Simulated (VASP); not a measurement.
# Ba2YReBr6 (Fm-3m) in VASP: single point with PBE

Aim: the single point of Ba2YReBr6 with PBE.

Everything below comes from runs of VASP 6.6.1. Logs are shortened: lines on timing, memory, paths and dates and some standing lists are left out, and cuts for length are marked.

### 1 The cell of the first run

The structure is cubic, space group Fm-3m (No. 225). The conventional cell has a = 10.267 Å, b = 10.267 Å, c = 10.267 Å, α = 90.00°, β = 90.00°, γ = 90.00°. Ba (site symmetry -43m) has 12 Br at 3.63 Å and 4 Y at 4.45 Å and 4 Re at 4.45 Å within 4.8 Å. Within 3.4 Å of Y (site symmetry m-3m) lie 6 Br at 2.57 Å. Br (site symmetry 4mm) has 1 Y at 2.57 Å and 1 Re at 2.57 Å within 3.4 Å. Re (site symmetry m-3m) has 6 Br at 2.57 Å within 3.4 Å.

### 2 Single point, PBE

The input, POSCAR:

```
Ba2YReBr6
1.0
    0.0000000000      5.1335270000      5.1335270000
    5.1335270000      0.0000000000      5.1335270000
    5.1335270000      5.1335270000      0.0000000000
Ba Y Br Re
2 1 6 1
Direct
    0.2500000000      0.2500000000      0.2500000000
    0.7500000000      0.7500000000      0.7500000000
    0.5000000000      0.5000000000      0.5000000000
    0.7500000000      0.2500000000      0.2500000000
    0.2500000000      0.7500000000      0.2500000000
    0.2500000000      0.7500000000      0.7500000000
    0.7500000000      0.2500000000      0.7500000000
    0.2500000000      0.2500000000      0.7500000000
    0.7500000000      0.7500000000      0.2500000000
    0.0000000000      0.0000000000      0.0000000000
```

The input, INCAR.step1:

```
ALGO = Normal
EDIFF = 1E-6
ENCUT = 520
GGA = PE
ISIF = 2
ISMEAR = -1
LASPH = T
LCHARG = T
LMAXMIX = 4
LREAL = F
LWAVE = F
NBANDS = 51
NELM = 60
PREC = Accurate
SIGMA = 0.0351
```

The input, KPOINTS.step1:

```
k-points
0
Gamma
  6 6 6
```

The input, INCAR.step2:

```
ALGO = Normal
EDIFF = 1E-6
ENCUT = 520
GGA = PE
ICHARG = 11
ISIF = 2
ISMEAR = -5
LASPH = T
LCHARG = F
LMAXMIX = 4
LORBIT = 11
LREAL = F
LWAVE = F
NEDOS = 2001
NELM = 60
PREC = Accurate
SIGMA = 0.0351
```

The input, KPOINTS.step2:

```
k-points
0
Gamma
  9 9 9
```

Potentials or basis: VASP PAW PBE potentials, release 64 (Ba_sv, Y_sv, Br, Re).

Run with:

```
> cat potpaw_PBE.64/Ba_sv/POTCAR potpaw_PBE.64/Y_sv/POTCAR potpaw_PBE.64/Br/POTCAR potpaw_PBE.64/Re/POTCAR > POTCAR
> cp INCAR.step1 INCAR
> cp KPOINTS.step1 KPOINTS
> mpirun -np 1 vasp_std > vasp.out
> cp INCAR.step2 INCAR
> cp KPOINTS.step2 KPOINTS
> mpirun -np 1 vasp_std > vasp.out
```

OUTCAR:

```text
EDIFF = 1E-6
   ENCUT = 520
   GGA = PE
   ICHARG = 11
   ISIF = 2
   ISMEAR = -5
   LASPH = T
   LORBIT = 11
   LREAL = F
   NELM = 60
   PREC = Accurate

 ion  position               nearest neighbor table
   1  0.250  0.250  0.250-   4 3.63   5 3.63   8 3.63   6 3.63   7 3.63   8 3.63   5 3.63   6 3.63
                             9 3.63   4 3.63   7 3.63   9 3.63   3 4.45   3 4.45   3 4.45   3 4.45
   2  0.750  0.750  0.750-   6 3.63   7 3.63   9 3.63   4 3.63   5 3.63   9 3.63   4 3.63   7 3.63
                             8 3.63   5 3.63   6 3.63   8 3.63   3 4.45   3 4.45   3 4.45   3 4.45
   3  0.500  0.500  0.500-   4 2.57   5 2.57   6 2.57   7 2.57   8 2.57   9 2.57   1 4.45   1 4.45
                             1 4.45   2 4.45   1 4.45   2 4.45   2 4.45   2 4.45
   4  0.750  0.250  0.250-   3 2.57  10 2.57   1 3.63   2 3.63   2 3.63   1 3.63
   5  0.250  0.750  0.250-   3 2.57  10 2.57   1 3.63   2 3.63   1 3.63   2 3.63
   6  0.250  0.750  0.750-   3 2.57  10 2.57   2 3.63   1 3.63   1 3.63   2 3.63
   7  0.750  0.250  0.750-   3 2.57  10 2.57   2 3.63   1 3.63   2 3.63   1 3.63
   8  0.250  0.250  0.750-   3 2.57  10 2.57   1 3.63   1 3.63   2 3.63   2 3.63
   9  0.750  0.750  0.250-   3 2.57  10 2.57   2 3.63   2 3.63   1 3.63   1 3.63
  10  0.000  0.000  0.000-   4 2.57   5 2.57   6 2.57   7 2.57   8 2.57   9 2.57

  LATTYP: Found a face centered cubic cell.
 ALAT       =    10.2670540000

  Lattice vectors:

 A1 = (   0.0000000000,   5.1335270000,   5.1335270000)
 A2 = (   5.1335270000,   0.0000000000,   5.1335270000)
 A3 = (   5.1335270000,   5.1335270000,   0.0000000000)

Analysis of symmetry for initial positions (statically):
=====================================================================
 Subroutine PRICEL returns:
 Original cell was already a primitive cell.

 Routine SETGRP: Setting up the symmetry group for a
 face centered cubic supercell.

 Subroutine GETGRP returns: Found 48 space group operations
 (whereof 48 operations were pure point group operations)
 out of a pool of 48 trial point group operations.

The static configuration has the point symmetry O_h .

Analysis of symmetry for dynamics (positions and initial velocities):
=====================================================================
 Subroutine PRICEL returns:
 Original cell was already a primitive cell.

 Routine SETGRP: Setting up the symmetry group for a
 face centered cubic supercell.

 Subroutine GETGRP returns: Found 48 space group operations
 (whereof 48 operations were pure point group operations)
 out of a pool of 48 trial point group operations.

The dynamic configuration has the point symmetry O_h .

 Subroutine INISYM returns: Found 48 space group operations
 (whereof 48 operations are pure point group operations),
 and found     1 'primitive' translations

----------------------------------------------------------------------------------------

                                     Primitive cell

  volume of cell :     270.5687

  direct lattice vectors                    reciprocal lattice vectors
     0.000000000  5.133527000  5.133527000    -0.097398923  0.097398923  0.097398923
     5.133527000  0.000000000  5.133527000     0.097398923 -0.097398923  0.097398923
     5.133527000  5.133527000  0.000000000     0.097398923  0.097398923 -0.097398923

  length of vectors
     7.259903506  7.259903506  7.259903506     0.168699883  0.168699883  0.168699883

  position of ions in fractional coordinates (direct lattice)
     0.250000000  0.250000000  0.250000000
     0.750000000  0.750000000  0.750000000
     0.500000000  0.500000000  0.500000000
     0.750000000  0.250000000  0.250000000
     0.250000000  0.750000000  0.250000000
     0.250000000  0.750000000  0.750000000
     0.750000000  0.250000000  0.750000000
     0.250000000  0.250000000  0.750000000
     0.750000000  0.750000000  0.250000000
     0.000000000  0.000000000  0.000000000

  ion indices of the primitive-cell ions
   primitive index   ion index
                 1           1
                 2           2
                 3           3
                 4           4
                 5           5
[... 30 lines left out ...]
 ===========================================

 Found     35 irreducible k-points:

 Following reciprocal coordinates:
            Coordinates               Weight
  0.000000  0.000000  0.000000      1.000000
  0.111111  0.000000  0.000000      8.000000
  0.222222  0.000000  0.000000      8.000000
  0.333333  0.000000  0.000000      8.000000
  0.444444  0.000000  0.000000      8.000000
  0.111111  0.111111  0.000000      6.000000
[... 16 lines left out ...]
 -0.333333  0.333333  0.000000     12.000000
  0.444444  0.444444  0.000000      6.000000
 [... further k-points ...]
   k-points           NKPTS =     35   k-points in BZ     NKDIM =     35   number of bands    NBANDS=     48
   number of dos      NEDOS =   2001   number of ions     NIONS =     10
   total plane-waves  NPLWV = 157464
   dimension x,y,z NGX =    54 NGY =   54 NGZ =   54
   dimension x,y,z NGXF=   108 NGYF=  108 NGZF=  108
   ions per type =               2   1   6   1
   NGX,Y,Z   is equivalent  to a cutoff of  12.37, 12.37, 12.37 a.u.
   NGXF,Y,Z  is equivalent  to a cutoff of  24.73, 24.73, 24.73 a.u.
 SYSTEM =  unknown system
   PREC   = accura    normal or accurate (medium, high low for compatibility)
   ISTART =      0    job   : 0-new  1-cont  2-samecut
   ICHARG =     11    charge: 1-file 2-atom 10-const
   ISPIN  =      1    spin polarized calculation?
   LNONCOLLINEAR =      F non collinear calculations
   LSORBIT =      F    spin-orbit coupling
   LASPH  =      T    aspherical Exc in radial PAW
   ENCUT  =  520.0 eV  38.22 Ry    6.18 a.u.  13.50 13.50 13.50*2*pi/ulx,y,z
   NELM   =     60;   NELMIN=  2; NELMDL=  0     # of ELM steps
   EDIFF  = 0.1E-05   stopping-criterion for ELM
   LREAL  =      F    real-space projection
   EDIFFG = 0.1E-04   stopping-criterion for IOM
   NSW    =      0    number of steps for IOM
   IBRION =     -1    ionic relax: 0-MD 1-quasi-New 2-CG
   NFREE  =      0    steps in history (QN), initial steepest desc. (CG)
   ISIF   =      2    stress and relaxation
   ISYM   =      2    0-nonsym 1-usesym 2-fastsym
   POTIM  = 0.5000    time-step for ionic-motion
   TEBEG  =    0.0;   TEEND  =   0.0 temperature during run
   PSTRESS=    0.0 pullay stress
   NELECT =      80.0000    total number of electrons
   NUPDOWN=      -1.0000    fix difference up-down
   EMIN   =  10.00;   EMAX   =-10.00  energy-range for DOS
   EFERMI =   0.00;   METHOD = LEGACY
   ISMEAR =    -5;   SIGMA  =   0.04  broadening in eV -4-tet -1-fermi 0-gaus
   EFERMI_NEDOS =   21; number of points for ismear=-14 and -15
   IALGO  =     38    algorithm
   IMIX   =      4    mixing-type and parameters
     AMIX     =   0.40;   BMIX     =  1.00
     AMIX_MAG =   1.60;   BMIX_MAG =  1.00
  volume/ion in A,a.u.               =      27.06       182.59
  Fermi-wavevector in a.u.,A,eV,Ry     =   1.090634  2.060999 16.183888  1.189482
  Thomas-Fermi vector in A             =   2.226862
   LORBIT       =     11    0 simple, 1 ext, 2 COOP (PROOUT), +10 PAW based schemes
   GGA     = PE    functional components
   LHFCALC =     F    Hartree Fock is set to
   AEXX    =    0.0000 exact exchange contribution
   IVDW    =     0    specifies the selected vdW correction
   LEPSILON=     F    determine dielectric tensor
   LRPA    =     F    only Hartree local field effects (RPA)
 non-spin polarized calculation
 Fermi weights with tetrahedron method with Bloechl corrections
  energy-cutoff  :      520.00
  volume of cell :      270.57
 maximum number of plane-waves:      7391
 NGX is ok and might be reduce to    54

 number of electron      79.9999998 magnetization

 Free energy of the ion-electron system (eV)
  ---------------------------------------------------
  ext. energy  EPLUGINS =         0.00000000
  ---------------------------------------------------
  free energy    TOTEN  =       -39.61491487 eV

  energy without entropy =      -39.61491487  energy(sigma->0) =      -39.61491487

 E-fermi :   6.2120     XC(G=0):  -9.4802

 val. band max:        6.1956715441   @ k =  -0.4444   0.2222   0.1111
 cond. band min:       6.1937181693   @ k =  -0.4444   0.1111   0.0000
 fundamental gap:     -0.0019533748
 Fermi energy:         6.2120404355

 k-point     1 :       0.0000    0.0000    0.0000
  band No.  band energies     occupation
      1     -37.9454      2.00000
      2     -24.1963      2.00000
      3     -24.1880      2.00000
      4     -18.3716      2.00000
      5     -18.3716      2.00000
      6     -18.3716      2.00000
[... 1213 lines left out ...]
     47       7.1852      0.00000
     48       7.1957      0.00000

 [... further k-points ...]

------------------------ aborting loop because EDIFF is reached ----------------------------------------

  FORCE on cell =-STRESS in cart. coord.  units (eV):
  Direction    XX          YY          ZZ          XY          YZ          ZX
  --------------------------------------------------------------------------------------
  -------------------------------------------------------------------------------------
  Total       12.4160188     12.4160188     12.4160188     -0.0000000      0.0000000     -0.0000000
  in kB       73.5216756     73.5216756     73.5216756     -0.0000000      0.0000000     -0.0000000
  external PRESSURE =      73.5216756 kB  Pullay stress =       0.0000000 kB

 VOLUME and BASIS-vectors are now :
 -----------------------------------------------------------------------------
  energy-cutoff  :      520.00
  volume of cell :      270.57
      direct lattice vectors                 reciprocal lattice vectors
     0.000000000  5.133527000  5.133527000    -0.097398923  0.097398923  0.097398923
     5.133527000  0.000000000  5.133527000     0.097398923 -0.097398923  0.097398923
     5.133527000  5.133527000  0.000000000     0.097398923  0.097398923 -0.097398923

 POSITION                                       TOTAL-FORCE (eV/Angst)
 -----------------------------------------------------------------------------------
      2.56676      2.56676      2.56676         0.000000      0.000000      0.000000
      7.70029      7.70029      7.70029         0.000000      0.000000      0.000000
      5.13353      5.13353      5.13353         0.000000      0.000000      0.000000
      2.56676      5.13353      5.13353        -1.779487      0.000000      0.000000
      5.13353      2.56676      5.13353         0.000000     -1.779487      0.000000
      7.70029      5.13353      5.13353         1.779487      0.000000      0.000000
      5.13353      7.70029      5.13353         0.000000      1.779487      0.000000
      5.13353      5.13353      2.56676         0.000000      0.000000     -1.779487
      5.13353      5.13353      7.70029         0.000000      0.000000      1.779487
      0.00000      0.00000      0.00000         0.000000      0.000000      0.000000
 -----------------------------------------------------------------------------------
    total drift:                                0.000000      0.000000      0.000000

  FREE ENERGIE OF THE ION-ELECTRON SYSTEM (eV)
  ---------------------------------------------------
  free  energy   TOTEN  =       -39.6149148745 eV

  energy  without entropy=      -39.6149148745  energy(sigma->0) =      -39.61491487

 total charge

# of ion       s       p       d       f       tot
--------------------------------------------------
    1        1.987   5.582   0.294   0.000   7.863
    2        1.987   5.582   0.294   0.000   7.863
    3        2.202   6.534   1.480   0.137  10.352
    4        1.607   3.279   0.063   0.000   4.949
    5        1.607   3.279   0.063   0.000   4.949
    6        1.607   3.279   0.063   0.000   4.949
    7        1.607   3.279   0.063   0.000   4.949
    8        1.607   3.279   0.063   0.000   4.949
    9        1.607   3.279   0.063   0.000   4.949
   10        0.341   0.329   5.215   0.000   5.886
--------------------------------------------------
tot         16.161  37.700   7.660   0.137  61.657
```

It took 18 min on 1 thread of Intel Xeon Platinum 8488C (Sapphire Rapids), shared host; peak memory 0.7 GiB.

What came out:

```yaml
Valence_electrons_inside_the_program's_atomic_spheres: Ba 7.86; Y 10.35; Br 4.95; Re 5.89
```

Caveat: spin-orbit coupling is left out, which moves the levels of the heavy elements.
